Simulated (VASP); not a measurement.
Here is a VASP 6.6.1 calculation.

The input INCAR:

```
SYSTEM = TePb
ALGO = Normal ; EDIFF = 1E-7
EDIFFG = -0.005 ; ENCUT = 600
GGA = PE ; IBRION = 2
ISIF = 3 ; ISMEAR = -1
LASPH = .True. ; LCHARG = .False.
LREAL = .False. ; LWAVE = .False.
NELM = 80 ; NSW = 60
PREC = Accurate ; PSTRESS = 310.0
SIGMA = 0.1
```

The input KPOINTS:

```
k-points
0
Gamma
  12 12 12
  0 0 0
```

File POSCAR:

```
TePb
1.0
    3.6299788923      0.0000000000      0.0000000000
    0.0000000000      3.6299788923      0.0000000000
    0.0000000000      0.0000000000      3.6299788923
Pb Te
1 1
Direct
    0.0000000000      0.0000000000      0.0000000000
    0.5000000000      0.5000000000      0.5000000000
```

Potentials or basis: VASP PAW PBE potentials, release 64 (Pb_d, Te).

Run with:

```sh
$ cat potpaw_PBE.64/Pb_d/POTCAR potpaw_PBE.64/Te/POTCAR > POTCAR
$ mpirun -np 1 vasp_std > vasp.out
```

**Question.** Predict the relaxed volume.

**Answer.** 22.47 Å³/atom.

**Question.** Predict the relaxed cell.

**Answer.** a = 3.555 Å, b = 3.555 Å, c = 3.555 Å, α = 90.00°, β = 90.00°, γ = 90.00°.

**Question.** What does it give for the band gap on the k mesh?

**Answer.** Zero (bands 10 and 11 overlap by 3.25 eV).

Final structure:
```
Pb Te
1.0
     3.55531    0.00000    0.00000
     0.00000    3.55531    0.00000
     0.00000    0.00000    3.55531
Pb Te
1 1
Direct
  0.00000 0.00000 0.00000
  0.50000 0.50000 0.50000
```

Caveat: the cell is relaxed towards a set pressure, so the run minimises the enthalpy, not the energy; spin-orbit coupling is left out, which moves the levels of the heavy elements.

The PBE cell relaxation behind this (2 atoms in its input) took 2.1 min (wall time) on one MPI rank of AMD EPYC 9R45 (Zen 5). The host was shared with other jobs, which can slow a run.
